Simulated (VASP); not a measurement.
# Au in VASP: single point with PBEsol

Aim: the single point of Au with PBEsol.

All numbers are computed with VASP 6.6.1; they aren't measurements. Logs are shortened: lines on timing, memory, paths and dates and some standing lists are left out, and cuts for length are marked.

## 1. The cell of the first run

The cell holds a molecule in a box, 1 atom: a = 15.000 Å, b = 15.500 Å, c = 16.000 Å, α = 90.00°, β = 90.00°, γ = 90.00°.

## 2. Single point, PBEsol, collinear spin

Contents of INCAR:

```
PREC = Accurate
ENCUT = 400
EDIFF = 1E-6
ISMEAR = 0
SIGMA = 0.005
LREAL = F
LASPH = T
NELM = 200
ALGO = Normal
ISIF = 2
LWAVE = F
LCHARG = T
ISPIN = 2
MAGMOM = 1
LORBIT = 11
LMAXMIX = 4
GGA = PS
LELF = T
LVHAR = T
NBANDS = 16
ISYM = 0
GGA_COMPAT = F
NELMDL = -8
```

Contents of KPOINTS:

```
Automatic mesh
0
Gamma
  1 1 1
```

Contents of POSCAR:

```
Au
1.0
   15.0000000000      0.0000000000      0.0000000000
    0.0000000000     15.5000000000      0.0000000000
    0.0000000000      0.0000000000     16.0000000000
Au
1
Direct
    0.5000000000      0.5000000000      0.5000000000
```

Potentials or basis: VASP PAW PBE potentials, release 64 (Au).

Launch:

```
$ cat potpaw_PBE.64/Au/POTCAR > POTCAR
$ mpirun -np 1 vasp_gam > vasp.out
```

OUTCAR:

```text
PREC = Accurate
   ENCUT = 400
   EDIFF = 1E-6
   ISMEAR = 0
   LREAL = F
   LASPH = T
   NELM = 200
   ISIF = 2
   ISPIN = 2
   LORBIT = 11
   GGA = PS
   ISYM = 0
   NELMDL = -8

 ion  position               nearest neighbor table
   1  0.500  0.500  0.500-

IMPORTANT INFORMATION: All symmetrisations will be switched off!
NOSYMM: (Re-)initialisation of all symmetry stuff for point group C_1.

----------------------------------------------------------------------------------------

                                     Primitive cell

  volume of cell :    3720.0000

  direct lattice vectors                    reciprocal lattice vectors
    15.000000000  0.000000000  0.000000000     0.066666667  0.000000000  0.000000000
     0.000000000 15.500000000  0.000000000     0.000000000  0.064516129  0.000000000
     0.000000000  0.000000000 16.000000000     0.000000000  0.000000000  0.062500000

  length of vectors
    15.000000000 15.500000000 16.000000000     0.066666667  0.064516129  0.062500000

  position of ions in fractional coordinates (direct lattice)
     0.500000000  0.500000000  0.500000000

  ion indices of the primitive-cell ions
   primitive index   ion index
                 1           1

----------------------------------------------------------------------------------------

 KPOINTS: Automatic mesh

Automatic generation of k-mesh.
 Grid dimensions read from file:
 generate k-points for:    1    1    1

 Generating k-lattice:

  Cartesian coordinates                     Fractional coordinates (reciprocal lattice)
     0.066666667  0.000000000  0.000000000     1.000000000  0.000000000  0.000000000
     0.000000000  0.064516129  0.000000000     0.000000000  1.000000000  0.000000000
     0.000000000  0.000000000  0.062500000     0.000000000  0.000000000  1.000000000

  Length of vectors
     0.066666667  0.064516129  0.062500000

  Shift w.r.t. Gamma in fractional coordinates (k-lattice)
     0.000000000  0.000000000  0.000000000

 Subroutine IBZKPT returns following result:
 ===========================================

 Found      1 irreducible k-points:

 Following reciprocal coordinates:
            Coordinates               Weight
  0.000000  0.000000  0.000000      1.000000
   k-points           NKPTS =      1   k-points in BZ     NKDIM =      1   number of bands    NBANDS=     16
   number of dos      NEDOS =    301   number of ions     NIONS =      1
   total plane-waves  NPLWV = ******
   dimension x,y,z NGX =    98 NGY =  108 NGZ =  108
   dimension x,y,z NGXF=   196 NGYF=  216 NGZF=  216
   ions per type =               1
   NGX,Y,Z   is equivalent  to a cutoff of  10.86, 11.58, 11.22 a.u.
   NGXF,Y,Z  is equivalent  to a cutoff of  21.72, 23.17, 22.44 a.u.
 SYSTEM =  unknown system
   PREC   = accura    normal or accurate (medium, high low for compatibility)
   ISTART =      0    job   : 0-new  1-cont  2-samecut
   ICHARG =      2    charge: 1-file 2-atom 10-const
   ISPIN  =      2    spin polarized calculation?
   LNONCOLLINEAR =      F non collinear calculations
   LSORBIT =      F    spin-orbit coupling
   LASPH  =      T    aspherical Exc in radial PAW
   ENCUT  =  400.0 eV  29.40 Ry    5.42 a.u.  24.46 25.28 26.09*2*pi/ulx,y,z
   NELM   =    200;   NELMIN=  2; NELMDL= -8     # of ELM steps
   EDIFF  = 0.1E-05   stopping-criterion for ELM
   LREAL  =      F    real-space projection
   EDIFFG = 0.1E-04   stopping-criterion for IOM
   NSW    =      0    number of steps for IOM
   IBRION =     -1    ionic relax: 0-MD 1-quasi-New 2-CG
   NFREE  =      0    steps in history (QN), initial steepest desc. (CG)
   ISIF   =      2    stress and relaxation
   ISYM   =      0    0-nonsym 1-usesym 2-fastsym
   POTIM  = 0.5000    time-step for ionic-motion
   TEBEG  =    0.0;   TEEND  =   0.0 temperature during run
   PSTRESS=    0.0 pullay stress
   NELECT =      11.0000    total number of electrons
   NUPDOWN=      -1.0000    fix difference up-down
   EMIN   =  10.00;   EMAX   =-10.00  energy-range for DOS
   EFERMI =   0.00;   METHOD = LEGACY
   ISMEAR =     0;   SIGMA  =   0.01  broadening in eV -4-tet -1-fermi 0-gaus
   EFERMI_NEDOS =   21; number of points for ismear=-14 and -15
   IALGO  =     38    algorithm
   IMIX   =      4    mixing-type and parameters
     AMIX     =   0.40;   BMIX     =  1.00
     AMIX_MAG =   1.60;   BMIX_MAG =  1.00
  volume/ion in A,a.u.               =    3720.00     25103.80
  Fermi-wavevector in a.u.,A,eV,Ry     =   0.234977  0.444042  0.751233  0.055214
  Thomas-Fermi vector in A             =   1.033633
   LORBIT       =     11    0 simple, 1 ext, 2 COOP (PROOUT), +10 PAW based schemes
   GGA     = PS    functional components
   LHFCALC =     F    Hartree Fock is set to
   AEXX    =    0.0000 exact exchange contribution
   IVDW    =     0    specifies the selected vdW correction
   LEPSILON=     F    determine dielectric tensor
   LRPA    =     F    only Hartree local field effects (RPA)
 spin polarized calculation
 Gauss-broadening in eV      SIGMA  =   0.01
  energy-cutoff  :      400.00
  volume of cell :     3720.00
 maximum number of plane-waves:     33758
 NGX is ok and might be reduce to    98

 number of electron      10.9999998 magnetization       1.0000000

 Free energy of the ion-electron system (eV)
  ---------------------------------------------------
  ext. energy  EPLUGINS =         0.00000000
  ---------------------------------------------------
  free energy    TOTEN  =        -0.20342741 eV

  energy without entropy =       -0.20342741  energy(sigma->0) =       -0.20342741

 E-fermi :  -6.0477     XC(G=0):  -0.2739

 val. band max:       -6.0703767047   @ k =   0.0000   0.0000   0.0000
 cond. band min:      -5.3041075373   @ k =   0.0000   0.0000   0.0000
 fundamental gap:      0.7662691673
 Fermi energy:        -6.0477047596

 spin component 1

 k-point     1 :       0.0000    0.0000    0.0000
  band No.  band energies     occupation
      1      -6.9443      1.00000
      2      -6.9443      1.00000
      3      -6.9443      1.00000
      4      -6.9443      1.00000
      5      -6.9443      1.00000
      6      -6.0704      1.00000
[... 8 lines left out ...]
     15       0.6411      0.00000
     16       0.6845      0.00000
 Fermi energy:        -6.0477047596

 spin component 2

 k-point     1 :       0.0000    0.0000    0.0000
  band No.  band energies     occupation
      1      -6.6571      1.00000
      2      -6.6571      1.00000
      3      -6.6571      1.00000
      4      -6.6571      1.00000
      5      -6.6571      1.00000
      6      -5.3041      0.00000
[... 8 lines left out ...]
     15       0.7672      0.00000
     16       0.7905      0.00000

------------------------ aborting loop because EDIFF is reached ----------------------------------------

  FORCE on cell =-STRESS in cart. coord.  units (eV):
  Direction    XX          YY          ZZ          XY          YZ          ZX
  --------------------------------------------------------------------------------------
  -------------------------------------------------------------------------------------
  Total       -0.0137466     -0.0140052     -0.0136083      0.0000006      0.0000001      0.0000003
  in kB       -0.0059206     -0.0060319     -0.0058610      0.0000003      0.0000000      0.0000001
  external PRESSURE =      -0.0059378 kB  Pullay stress =       0.0000000 kB

 VOLUME and BASIS-vectors are now :
 -----------------------------------------------------------------------------
  energy-cutoff  :      400.00
  volume of cell :     3720.00
      direct lattice vectors                 reciprocal lattice vectors
    15.000000000  0.000000000  0.000000000     0.066666667  0.000000000  0.000000000
     0.000000000 15.500000000  0.000000000     0.000000000  0.064516129  0.000000000
     0.000000000  0.000000000 16.000000000     0.000000000  0.000000000  0.062500000

 POSITION                                       TOTAL-FORCE (eV/Angst)
 -----------------------------------------------------------------------------------
      7.50000      7.75000      8.00000        -0.000000      0.000000      0.000000
 -----------------------------------------------------------------------------------
    total drift:                               -0.000000      0.000000      0.000000

  FREE ENERGIE OF THE ION-ELECTRON SYSTEM (eV)
  ---------------------------------------------------
  free  energy   TOTEN  =        -0.2034274123 eV

  energy  without entropy=       -0.2034274123  energy(sigma->0) =       -0.20342741

 total charge

# of ion       s       p       d       tot
------------------------------------------
    1        0.467   0.000   9.036   9.502

 magnetization (x)

# of ion       s       p       d       tot
------------------------------------------
    1        0.467   0.000  -0.031   0.436
```

OSZICAR:

```text
N       E                     dE             d eps       ncg     rms          rms(c)
DAV:   1     0.733205974705E+02    0.73321E+02   -0.11103E+03    64   0.244E+02
DAV:   2     0.432653728812E+02   -0.30055E+02   -0.23766E+02   104   0.274E+01
DAV:   3     0.449390161794E+01   -0.38771E+02   -0.23033E+02   104   0.246E+01
DAV:   4     0.592066249942E-02   -0.44880E+01   -0.44616E+01    80   0.144E+01
DAV:   5    -0.561373148266E-01   -0.62058E-01   -0.62058E-01    64   0.232E+00
DAV:   6    -0.578205185835E-01   -0.16832E-02   -0.16832E-02    80   0.390E-01
DAV:   7    -0.578885235685E-01   -0.68005E-04   -0.68004E-04    64   0.870E-02
DAV:   8    -0.578917116922E-01   -0.31881E-05   -0.31876E-05    64   0.191E-02    0.341E+00
DAV:   9    -0.142225807189E+00   -0.84334E-01   -0.37555E-01    64   0.279E+00    0.140E+00
DAV:  10    -0.182275727955E+00   -0.40050E-01   -0.21684E-02    72   0.638E-01    0.475E-01
DAV:  11    -0.192619329510E+00   -0.10344E-01   -0.19701E-03    64   0.140E-01    0.498E-02
DAV:  12    -0.195720861213E+00   -0.31015E-02   -0.26515E-04    80   0.486E-02    0.213E-02
DAV:  13    -0.198690447327E+00   -0.29696E-02   -0.24333E-04    64   0.440E-02    0.109E-02
DAV:  14    -0.201470766611E+00   -0.27803E-02   -0.73348E-05    72   0.243E-02    0.540E-03
DAV:  15    -0.202507592379E+00   -0.10368E-02   -0.13439E-05    64   0.113E-02    0.331E-03
DAV:  16    -0.203118865784E+00   -0.61127E-03   -0.57474E-06    64   0.659E-03    0.291E-03
DAV:  17    -0.203398020222E+00   -0.27915E-03   -0.16308E-06    72   0.365E-03    0.115E-03
DAV:  18    -0.203426830079E+00   -0.28810E-04   -0.40198E-07    64   0.190E-03    0.657E-04
DAV:  19    -0.203427412336E+00   -0.58226E-06   -0.86349E-07    64   0.230E-03
   1 F= -.20342741E+00 E0= -.20342741E+00  d E =-.165949E-11  mag=     1.0000
```

stdout:

```text
POSCAR found type information on POSCAR Au
 POSCAR found :  1 types and       1 ions
 scaLAPACK will be used
 -----------------------------------------------------------------------------
|                                                                             |
|                                                                             |
|     You enforced a specific xc type in the INCAR file but a different       |
|     I HOPE YOU KNOW WHAT YOU ARE DOING!                                     |
|                                                                             |
 -----------------------------------------------------------------------------

 LDA part: xc-table for (Slater+PW92), standard interpolation
 POSCAR, INCAR and KPOINTS ok, starting setup
 FFT: planning ... GRIDC
 FFT: planning ... GRID_SOFT
 FFT: planning ... GRID
 WAVECAR not read
 entering main loop
```

Wall time 5.6 min (1 thread of Intel Xeon 8481C, shared host); peak memory 2.4 GiB.

Results:

- Free energy: -0.2034 eV
- Gap between the frontier levels: 0.77 eV
- Net moment: 1.00 μB per cell
- Site moments: Au +0.44 μB
- Valence electrons inside the program's atomic spheres: Au 9.50

Caveat: the PAW data sets were made with another functional, which shifts forces and pressure a little; spin-orbit coupling is left out, which moves the levels of the heavy elements.
